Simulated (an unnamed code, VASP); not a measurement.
## GaSb: VASP beside the unnamed code

```
Ga Sb
1.0
     0.00000    2.94554    3.19126
     3.19126    0.00000    3.19126
     3.19126    2.94554    0.00000
Ga Sb
1 1
Direct
  0.00000 0.00000 0.00000
  0.75000 0.75000 0.75000
```

Alike in both runs: task single point; functional PBE; k mesh 14 × 14 × 14; occupations gaussian, width 0.15 eV; no spin polarisation.

|  | VASP | unnamed code |
| --- | --- | --- |
| version | VASP 6.6.1 | unnamed code |
| potentials or method | VASP PAW PBE potentials, release 64 (Ga_d, Sb) | scalar-relativistic, plane waves, PAW |
| plane-wave cutoff (eV) | 520 | 420 |
| valence electrons in the cell | 18 | 28 |

```csv
,VASP,unnamed code,unnamed code less VASP
gap on the k mesh at the Fermi level (eV),0.20,0.20,+0.006
least direct gap on the mesh (eV),0.39,0.40,0.000
pressure (GPa),0.0,0.0,-0.04
"traceless stress, the component that is largest in VASP (GPa)",1.89,1.89,+0.005
```

The functional is the same, so the differences come from potentials, cutoffs and numerics. VASP's potentials hold 18 valence electrons a cell and the unnamed code's 28, so a difference there can come from the potentials and not from the codes.

Neither program's run includes spin-orbit coupling.

How long it took:

- unnamed code: 9.8 s of wall time on 1 thread of an Intel Xeon 6975P-C (Granite Rapids), started by `dft run input.yaml --threads 1 --pin off --max-ram 2048MiB --backend cpu --events-out ev --progress --plain --runs-dir out`.

Each run was timed once on a host shared with other jobs, which can slow it. A time includes anything else that the run computed. The unnamed code was a development build. These times show the scale of the cost.
